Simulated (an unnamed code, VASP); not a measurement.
## Al4FeCo3 in VASP and in the unnamed code

```
Al Fe Co
1.0
    -2.85419    2.85419    2.85419
     2.85419   -2.85419    2.85419
     2.85419    2.85419   -2.85419
Al Fe Co
4 1 3
Cartesian
  1.4271 -1.4271 1.4271
  1.4271 1.4271 1.4271
  1.4271 1.4271 -1.4271
  -1.4271 1.4271 1.4271
  0.0000 0.0000 0.0000
  0.0000 2.8542 0.0000
  0.0000 0.0000 2.8542
  2.8542 0.0000 0.0000
```

Alike in both runs: functional PBE; k mesh 10 × 10 × 10; occupations gaussian, width 0.1 eV; no spin polarisation.

The unnamed code relaxed the structure, and its values are those at the end. VASP's run is a single point on that final structure, the one shown.

|  | VASP | unnamed code |
| --- | --- | --- |
| version | VASP 6.6.1 | unnamed code |
| potentials or method | VASP PAW PBE potentials, release 64 (Al, Fe, Co) | scalar-relativistic, plane waves, PAW |
| plane-wave cutoff (eV) | 520 | 420 |
| valence electrons in the cell | 47 | 79 |

```tsv
	VASP	unnamed code	unnamed code less VASP
gap on the k mesh at the Fermi level (eV)	none	none	-
pressure (GPa)	0.0	0.0	+0.01
```

A gap of «none» marks a metal or a gap that the smearing closes. The functional is the same, so the differences come from potentials, cutoffs and numerics. VASP's potentials hold 47 valence electrons a cell and the unnamed code's 79, so a difference there can come from the potentials and not from the codes.

Time and hardware:

- unnamed code: 4.7 s of wall time on 4 threads of an Intel Xeon 6975P-C (Granite Rapids), started by `dft run input.yaml --threads 4 --pin off --max-ram 8192MiB --backend cpu --events-out ev --progress --plain --runs-dir out`.

Each time is that of a single run on a shared host, so it is rough. The unnamed code's time covers its whole relaxation, of 2 steps. The unnamed code was a development build. These times show the scale of the cost.
